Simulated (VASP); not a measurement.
# Al19Si in VASP: a series of runs

Runs on Al19Si. Level: LDA. Tasks: single point.

Everything below comes from runs of VASP 6.6.1. Logs are shortened: lines on timing, memory, paths and dates and some standing lists are left out, and cuts for length are marked.

### Step 1. The cell of the first run

The cell holds a slab with vacuum, 20 atoms: a = 5.634 Å, b = 5.634 Å, c = 21.200 Å, α = 90.00°, β = 90.00°, γ = 120.00°.

### Step 2. Single point, LDA

Contents of INCAR:

```
SYSTEM = Al19Si
PREC     = Accurate       ! precision mode
ENCUT    = 400            ! plane-wave cutoff, eV
EDIFF    = 1E-6           ! SCF threshold, eV
ISMEAR   = 1              ! smearing method
SIGMA    = 0.1            ! smearing width, eV
LREAL    = .FALSE.        ! projectors in reciprocal space
LASPH    = .TRUE.         ! aspherical terms in the spheres
NELM     = 120            ! most SCF steps
ALGO     = Normal         ! electronic algorithm
ISIF     = 2              ! what is computed and relaxed
LWAVE    = .FALSE.        ! write WAVECAR
LCHARG   = .TRUE.         ! write CHGCAR
LDIPOL   = .TRUE.       
IDIPOL   = 3            
DIPOL    = 0.5 0.5 0.500
LELF     = .TRUE.         ! ELF
LVHAR    = .TRUE.       
LVACPOTAV= .TRUE.       
NBANDS   = 46             ! bands
GGA_COMPAT= .FALSE.      
NELMDL   = -8
```

Contents of KPOINTS:

```
Automatic mesh
0
G
  6 6 1
  0 0 0
```

Contents of POSCAR:

```
Al19Si
1.0
    5.6336041024      0.0000000286      0.0000000000
   -2.8168020759      4.8788442532      0.0000000000
    0.0000000000      0.0000000000     21.1996445785
Al Si
19 1
Direct
    0.0000000000      0.0000000000      0.2815761418
    0.0015560075      0.5007780038      0.2816187872
    0.4992219962      0.9984439925      0.2816187872
    0.4992219962      0.5007780038      0.2816187872
    0.3329110824      0.1664555412      0.3918056023
    0.3333333333      0.6666666667      0.3917552606
    0.8335444588      0.1664555412      0.3918056023
    0.8335444588      0.6670889176      0.3918056023
    0.6666666667      0.3333333333      0.5003264450
    0.6637208710      0.8318604355      0.5005614573
    0.1681395645      0.3362791290      0.5005614573
    0.1681395645      0.8318604355      0.5005614573
    0.0018803162      0.5009401581      0.6093751023
    0.0000000000      0.0000000000      0.6084642216
    0.4990598419      0.5009401581      0.6093751023
    0.4990598419     -0.0018803162      0.6093751023
    0.3335528409      0.1667764204      0.7185350969
    0.8332235796      0.6664471591      0.7185350969
    0.8332235796      0.1667764204      0.7185350969
    0.3333333333      0.6666666667      0.7121710959
```

Potentials or basis: VASP PAW LDA potentials, release 64 (Al, Si).

On the command line:

```sh
cat potpaw_LDA.64/Al/POTCAR potpaw_LDA.64/Si/POTCAR > POTCAR
mpirun -np 1 vasp_std > vasp.out
```

OUTCAR:

```text
SYSTEM = Al19Si
   PREC = Accurate
   ENCUT = 400
   EDIFF = 1E-6
   ISMEAR = 1
   LREAL = .FALSE.
   LASPH = .TRUE.
   NELM = 120
   ISIF = 2
   NELMDL = -8

 ion  position               nearest neighbor table
   1  0.000  0.000  0.282-   2 2.82   3 2.82   4 2.82   4 2.82   2 2.82   3 2.82   8 2.85   7 2.85
                             5 2.85
   2  0.002  0.501  0.282-   3 2.80   4 2.80   1 2.82   1 2.82   3 2.83   4 2.83   6 2.84   8 2.85
                             7 2.85
   3  0.499  0.998  0.282-   4 2.80   2 2.80   1 2.82   1 2.82   4 2.83   2 2.83   6 2.84   5 2.85
                             7 2.85
   4  0.499  0.501  0.282-   3 2.80   2 2.80   1 2.82   1 2.82   3 2.83   2 2.83   6 2.84   5 2.85
                             8 2.85
   5  0.333  0.166  0.392-   8 2.81   7 2.81   6 2.82   6 2.82   9 2.82   8 2.82   7 2.82  12 2.83
                            11 2.83   1 2.85   3 2.85   4 2.85
   6  0.333  0.667  0.392-  12 2.81  11 2.81  10 2.81   5 2.82   8 2.82   7 2.82   7 2.82   5 2.82
                             8 2.82   3 2.84   4 2.84   2 2.84
   7  0.834  0.166  0.392-   8 2.81   5 2.81   6 2.82   6 2.82   9 2.82   8 2.82   5 2.82  10 2.83
                            11 2.83   1 2.85   2 2.85   3 2.85
   8  0.834  0.667  0.392-   7 2.81   5 2.81   6 2.82   6 2.82   9 2.82   7 2.82   5 2.82  10 2.83
                            12 2.83   1 2.85   2 2.85   4 2.85
   9  0.667  0.333  0.500-  10 2.82  11 2.82  12 2.82  12 2.82  10 2.82  11 2.82   7 2.82   8 2.82
[... 9 lines left out ...]
  14  0.000  0.000  0.608-  11 2.82  12 2.82  10 2.82  13 2.82  13 2.82  15 2.82  15 2.82  16 2.82
                            16 2.82  19 2.84  18 2.84  17 2.84
  15  0.499  0.501  0.609-  20 2.71  16 2.80  13 2.80  10 2.82  11 2.82  14 2.82  14 2.82  17 2.83
                            18 2.83   9 2.83  16 2.83  13 2.83
  16  0.499  0.998  0.609-  20 2.71  15 2.80  13 2.80  10 2.82  12 2.82  14 2.82  14 2.82  17 2.83
                            19 2.83   9 2.83  15 2.83  13 2.83
  17  0.334  0.167  0.719-  18 2.81  19 2.81  18 2.82  19 2.82  20 2.82  20 2.82  16 2.83  15 2.83
                            14 2.84
  18  0.833  0.666  0.719-  19 2.81  17 2.81  19 2.82  17 2.82  20 2.82  20 2.82  13 2.83  15 2.83
                            14 2.84
  19  0.833  0.167  0.719-  18 2.81  17 2.81  18 2.82  17 2.82  20 2.82  20 2.82  13 2.83  16 2.83
                            14 2.84
  20  0.333  0.667  0.712-  16 2.71  13 2.71  15 2.71  17 2.82  18 2.82  19 2.82  19 2.82  17 2.82
                            18 2.82

  LATTYP: Found a hexagonal cell.
 ALAT       =     5.6336041024
 C/A-ratio  =     3.7630696430

  Lattice vectors:

 A1 = (   5.6336041024,   0.0000000286,   0.0000000000)
 A2 = (  -2.8168020759,   4.8788442532,   0.0000000000)
 A3 = (   0.0000000000,   0.0000000000,  21.1996445785)

Analysis of symmetry for initial positions (statically):
=====================================================================
 Subroutine PRICEL returns:
 Original cell was already a primitive cell.

 Routine SETGRP: Setting up the symmetry group for a
 hexagonal supercell.

 Subroutine GETGRP returns: Found  6 space group operations
 (whereof  6 operations were pure point group operations)
 out of a pool of 24 trial point group operations.

The static configuration has the point symmetry C_3v.

Analysis of symmetry for dynamics (positions and initial velocities):
=====================================================================
 Subroutine PRICEL returns:
 Original cell was already a primitive cell.

 Routine SETGRP: Setting up the symmetry group for a
 hexagonal supercell.

 Subroutine GETGRP returns: Found  6 space group operations
 (whereof  6 operations were pure point group operations)
 out of a pool of 24 trial point group operations.

The dynamic configuration has the point symmetry C_3v.

 Subroutine INISYM returns: Found  6 space group operations
 (whereof  6 operations are pure point group operations),
 and found     1 'primitive' translations

----------------------------------------------------------------------------------------

                                     Primitive cell

  volume of cell :     582.6823

  direct lattice vectors                    reciprocal lattice vectors
     5.633604102  0.000000029  0.000000000     0.177506260  0.102483288  0.000000000
    -2.816802076  4.878844253  0.000000000    -0.000000001  0.204966575  0.000000000
     0.000000000  0.000000000 21.199644578     0.000000000  0.000000000  0.047170602

  length of vectors
     5.633604102  5.633604102 21.199644578     0.204966575  0.204966575  0.047170602

  position of ions in fractional coordinates (direct lattice)
     0.000000000  0.000000000  0.281576142
     0.001556007  0.500778004  0.281618787
     0.499221996  0.998443993  0.281618787
     0.499221996  0.500778004  0.281618787
     0.332911082  0.166455541  0.391805602
     0.333333333  0.666666667  0.391755261
[... 12 lines left out ...]
     0.833223580  0.166776420  0.718535097
     0.333333333  0.666666667  0.712171096

  ion indices of the primitive-cell ions
   primitive index   ion index
                 1           1
                 2           2
                 3           3
                 4           4
                 5           5
                 6           6
[... 12 lines left out ...]
                19          19
                20          20

----------------------------------------------------------------------------------------

 KPOINTS: Automatic mesh

Automatic generation of k-mesh.
 Grid dimensions read from file:
 generate k-points for:    6    6    1

 Generating k-lattice:

  Cartesian coordinates                     Fractional coordinates (reciprocal lattice)
     0.029584377  0.017080548  0.000000000     0.166666667 -0.000000000  0.000000000
    -0.000000000  0.034161096  0.000000000     0.000000000  0.166666667  0.000000000
     0.000000000  0.000000000  0.047170602     0.000000000  0.000000000  1.000000000

  Length of vectors
     0.034161096  0.034161096  0.047170602

  Shift w.r.t. Gamma in fractional coordinates (k-lattice)
     0.000000000  0.000000000  0.000000000

 Subroutine IBZKPT returns following result:
 ===========================================

 Found      7 irreducible k-points:

 Following reciprocal coordinates:
            Coordinates               Weight
  0.000000  0.000000  0.000000      1.000000
  0.166667 -0.000000  0.000000      6.000000
  0.333333 -0.000000  0.000000      6.000000
  0.500000 -0.000000  0.000000      3.000000
  0.166667  0.166667  0.000000      6.000000
  0.333333  0.166667  0.000000     12.000000
  0.333333  0.333333  0.000000      2.000000
   k-points           NKPTS =      7   k-points in BZ     NKDIM =      7   number of bands    NBANDS=     46
   number of dos      NEDOS =    301   number of ions     NIONS =     20
   total plane-waves  NPLWV = 224000
   dimension x,y,z NGX =    40 NGY =   40 NGZ =  140
   dimension x,y,z NGXF=    80 NGYF=   80 NGZF=  280
   ions per type =              19   1
   NGX,Y,Z   is equivalent  to a cutoff of  11.80, 11.80, 10.98 a.u.
   NGXF,Y,Z  is equivalent  to a cutoff of  23.61, 23.61, 21.96 a.u.
 SYSTEM =  Al19Si
   PREC   = accura    normal or accurate (medium, high low for compatibility)
   ISTART =      0    job   : 0-new  1-cont  2-samecut
   ICHARG =      2    charge: 1-file 2-atom 10-const
   ISPIN  =      1    spin polarized calculation?
   LNONCOLLINEAR =      F non collinear calculations
   LSORBIT =      F    spin-orbit coupling
   LASPH  =      T    aspherical Exc in radial PAW
   ENCUT  =  400.0 eV  29.40 Ry    5.42 a.u.   9.19  9.19 34.57*2*pi/ulx,y,z
   NELM   =    120;   NELMIN=  2; NELMDL= -8     # of ELM steps
   EDIFF  = 0.1E-05   stopping-criterion for ELM
   LREAL  =      F    real-space projection
   EDIFFG = 0.1E-04   stopping-criterion for IOM
   NSW    =      0    number of steps for IOM
   IBRION =     -1    ionic relax: 0-MD 1-quasi-New 2-CG
   NFREE  =      0    steps in history (QN), initial steepest desc. (CG)
   ISIF   =      2    stress and relaxation
   ISYM   =      2    0-nonsym 1-usesym 2-fastsym
   POTIM  = 0.5000    time-step for ionic-motion
   TEBEG  =    0.0;   TEEND  =   0.0 temperature during run
   PSTRESS=    0.0 pullay stress
   NELECT =      61.0000    total number of electrons
   NUPDOWN=      -1.0000    fix difference up-down
   EMIN   =  10.00;   EMAX   =-10.00  energy-range for DOS
   EFERMI =   0.00;   METHOD = LEGACY
   ISMEAR =     1;   SIGMA  =   0.10  broadening in eV -4-tet -1-fermi 0-gaus
   EFERMI_NEDOS =   21; number of points for ismear=-14 and -15
   IALGO  =     38    algorithm
   IMIX   =      4    mixing-type and parameters
     AMIX     =   0.40;   BMIX     =  1.00
     AMIX_MAG =   1.60;   BMIX_MAG =  1.00
  volume/ion in A,a.u.               =      29.13       196.61
  Fermi-wavevector in a.u.,A,eV,Ry     =   0.771568  1.458052  8.099780  0.595317
  Thomas-Fermi vector in A             =   1.873014
   LORBIT       =      0    0 simple, 1 ext, 2 COOP (PROOUT), +10 PAW based schemes
   GGA     = CA    functional components
   LHFCALC =     F    Hartree Fock is set to
   AEXX    =    0.0000 exact exchange contribution
   IVDW    =     0    specifies the selected vdW correction
   LEPSILON=     F    determine dielectric tensor
   LRPA    =     F    only Hartree local field effects (RPA)
 non-spin polarized calculation
 Methfessel and Paxton  Order N= 1 SIGMA  =   0.10
  energy-cutoff  :      400.00
  volume of cell :      582.68
 maximum number of plane-waves:     10602
 NGX is ok and might be reduce to    40

 dipolmoment           0.000000      0.000000     -0.119641 electrons x Angstroem

 number of electron      61.0000001 magnetization

 dipolmoment           0.000000      0.000000      0.005577 electrons x Angstroem

 Free energy of the ion-electron system (eV)
  ---------------------------------------------------
  ext. energy  EPLUGINS =         0.00000000
  ---------------------------------------------------
  free energy    TOTEN  =       -82.01877293 eV

  energy without entropy =      -82.01417677  energy(sigma->0) =      -82.01724087

 E-fermi :   2.5878     XC(G=0):  -6.6250

 val. band max:        2.5824850151   @ k =   0.3333   0.1667   0.0000
 cond. band min:       2.6163834277   @ k =   0.5000  -0.0000   0.0000
 fundamental gap:      0.0338984127
 Fermi energy:         2.5877772494

 k-point     1 :       0.0000    0.0000    0.0000
  band No.  band energies     occupation
      1      -8.6496      2.00000
      2      -8.0292      2.00000
      3      -6.9030      2.00000
      4      -5.3263      2.00000
      5      -3.3666      2.00000
      6      -3.0562      2.00000
[... 304 lines left out ...]
     41       5.2682      0.00000
     42       5.3374      0.00000
 [bands above 42 left out]

------------------------ aborting loop because EDIFF is reached ----------------------------------------

  FORCE on cell =-STRESS in cart. coord.  units (eV):
  Direction    XX          YY          ZZ          XY          YZ          ZX
  --------------------------------------------------------------------------------------
  -------------------------------------------------------------------------------------
  Total       -7.2751398     -7.2751398     -0.4733342     -0.0000000      0.0000000     -0.0000000
  in kB      -20.0041485    -20.0041485     -1.3015072     -0.0000000      0.0000000     -0.0000000
  external PRESSURE =     -13.7699347 kB  Pullay stress =       0.0000000 kB

 VOLUME and BASIS-vectors are now :
 -----------------------------------------------------------------------------
  energy-cutoff  :      400.00
  volume of cell :      582.68
      direct lattice vectors                 reciprocal lattice vectors
     5.633604102  0.000000029  0.000000000     0.177506260  0.102483288  0.000000000
    -2.816802076  4.878844253  0.000000000    -0.000000001  0.204966575  0.000000000
     0.000000000  0.000000000 21.199644578     0.000000000  0.000000000  0.047170602

 POSITION                                       TOTAL-FORCE (eV/Angst)
 -----------------------------------------------------------------------------------
      0.00000      0.00000      5.96931        -0.000000      0.000000      0.026645
     -1.40183      2.44322      5.97022        -0.020010     -0.011553      0.006125
     -0.00000      4.87125      5.97022        -0.000000      0.023105      0.006125
      1.40183      2.44322      5.97022         0.020010     -0.011553      0.006125
      1.40662      0.81211      8.30614        -0.000644     -0.000372     -0.006560
     -0.00000      3.25256      8.30507        -0.000000      0.000000     -0.000440
[... 12 lines left out ...]
      4.22428      0.81368     15.23269         0.001262     -0.000729     -0.003661
     -0.00000      3.25256     15.09777        -0.000000      0.000000     -0.044652
 -----------------------------------------------------------------------------------
    total drift:                               -0.000000     -0.000000     -0.000307

  FREE ENERGIE OF THE ION-ELECTRON SYSTEM (eV)
  ---------------------------------------------------
  free  energy   TOTEN  =       -82.0187729256 eV

  energy  without entropy=      -82.0141767693  energy(sigma->0) =      -82.01724087

 vacuum level on the upper side and lower side of the slab         6.914         6.877
```

It took 6.5 min on 1 thread of Intel Xeon (Emerald Rapids), shared host; peak memory 0.42 GiB.

What came out:

```
Free energy            : -82.0188 eV
Largest force          : 0.061 eV/Å
Band gap on the k mesh : zero (an odd number of electrons rules out a gap without spin polarisation)
```

Forces on the atoms (eV/Å):
```
Al   0.000  0.000  0.027
Al  -0.020 -0.012  0.006
Al   0.000  0.023  0.006
Al   0.020 -0.012  0.006
Al  -0.001  0.000 -0.007
Al   0.000  0.000  0.000
Al   0.001  0.000 -0.007
Al   0.000  0.001 -0.007
Al   0.000  0.000 -0.002
Al   0.021  0.012  0.014
Al   0.000 -0.024  0.014
Al  -0.021  0.012  0.014
Al  -0.052 -0.030  0.012
Al   0.000  0.000 -0.047
Al   0.052 -0.030  0.012
Al   0.000  0.060  0.012
Al  -0.001 -0.001 -0.004
Al   0.000  0.001 -0.004
Al   0.001 -0.001 -0.004
Si   0.000  0.000 -0.045
```

Levels at points of the mesh, in eV from the Fermi level:
```csv
k point,band 28,band 29,band 30,band 31,band 32,band 33
"(0.00, 0.00, 0.00)",-1.67,-1.43,-1.43,-1.32,-0.23,0.19
"(0.50, 0.00, 0.00)",-0.14,-0.11,0.03,0.16,0.17,0.63
```

### Step 3. Single point, LDA

Contents of INCAR:

```
  PREC = Accurate
  ENCUT = 400
  EDIFF = 1E-6
  ISMEAR = 1
  SIGMA = 0.1
  LREAL = F
  LASPH = T
  NELM = 120
  ALGO = Normal
  ISIF = 2
  LWAVE = F
  LCHARG = T
  LDIPOL = T
  IDIPOL = 3
  DIPOL = 0.5 0.5 0.500
  GGA = CA
  LELF = T
  LVHAR = T
  LVACPOTAV = T
  NBANDS = 46
  GGA_COMPAT = F
  NELMDL = -8
```

Contents of KPOINTS:

```
regular mesh
0
Gamma
  9 9 1
```

Contents of POSCAR:

```
Al19Si
1.0
    5.6336041024      0.0000000286      0.0000000000
   -2.8168020759      4.8788442532      0.0000000000
    0.0000000000      0.0000000000     21.1996445785
Al Si
19 1
Direct
    0.0000000000      0.0000000000      0.2811102129
    0.0002568618      0.5001284309      0.2817109535
    0.4998715691      0.9997431382      0.2817109535
    0.4998715691      0.5001284309      0.2817109535
    0.3324751487      0.1662375744      0.3918298071
    0.3333333333      0.6666666667      0.3910876528
    0.8337624256      0.1662375744      0.3918298071
    0.8337624256      0.6675248513      0.3918298071
    0.6666666667      0.3333333333      0.4999466090
    0.6652040146      0.8326020073      0.5008564498
    0.1673979927      0.3347959854      0.5008564498
    0.1673979927      0.8326020073      0.5008564498
   -0.0007736861      0.4996131569      0.6094766393
    0.0000000000      0.0000000000      0.6082400432
    0.5003868431      0.4996131569      0.6094766393
    0.5003868431      0.0007736861      0.6094766393
    0.3326428379      0.1663214190      0.7190323516
    0.8336785810      0.6673571621      0.7190323516
    0.8336785810      0.1663214190      0.7190323516
    0.3333333333      0.6666666667      0.7108781809
```

Potentials or basis: VASP PAW LDA potentials, release 64 (Al, Si).

On the command line:

```sh
cat potpaw_LDA.64/Al/POTCAR potpaw_LDA.64/Si/POTCAR > POTCAR
mpirun -np 1 vasp_std > vasp.out
```

Run time: 7.1 min. Hardware: 1 thread of Intel Xeon (Emerald Rapids), shared host; peak memory 0.46 GiB.

The run converged. Its results:

| Item | Value |
| --- | --- |
| Free energy | -81.9447 eV |
| Largest force | 0.006 eV/Å |
| Band gap on the k mesh | zero (an odd number of electrons rules out a gap without spin polarisation) |

Forces on the atoms (eV/Å):
```
Al   0.000  0.000 -0.003
Al  -0.001 -0.001 -0.003
Al   0.000  0.002 -0.003
Al   0.001 -0.001 -0.003
Al  -0.001 -0.001 -0.001
Al   0.000  0.000  0.002
Al   0.001 -0.001 -0.001
Al   0.000  0.001 -0.001
Al   0.000  0.000 -0.006
Al  -0.003 -0.002  0.001
Al   0.000  0.003  0.001
Al   0.003 -0.002  0.001
Al  -0.001 -0.001  0.000
Al   0.000  0.000  0.000
Al   0.001 -0.001  0.000
Al   0.000  0.001  0.000
Al   0.000  0.000  0.003
Al   0.000  0.000  0.003
Al   0.000  0.000  0.003
Si   0.000  0.000  0.005
```

Levels at points of the mesh, in eV from the Fermi level:
```tsv
k point	band 27	band 28	band 29	band 30	band 31	band 32	band 33	band 34
(0.00, 0.00, 0.00)	-1.98	-1.67	-1.43	-1.43	-1.31	-0.22	0.21	0.21
```

The gap in the log of VASP goes by the Fermi energy; the results here count the filled bands.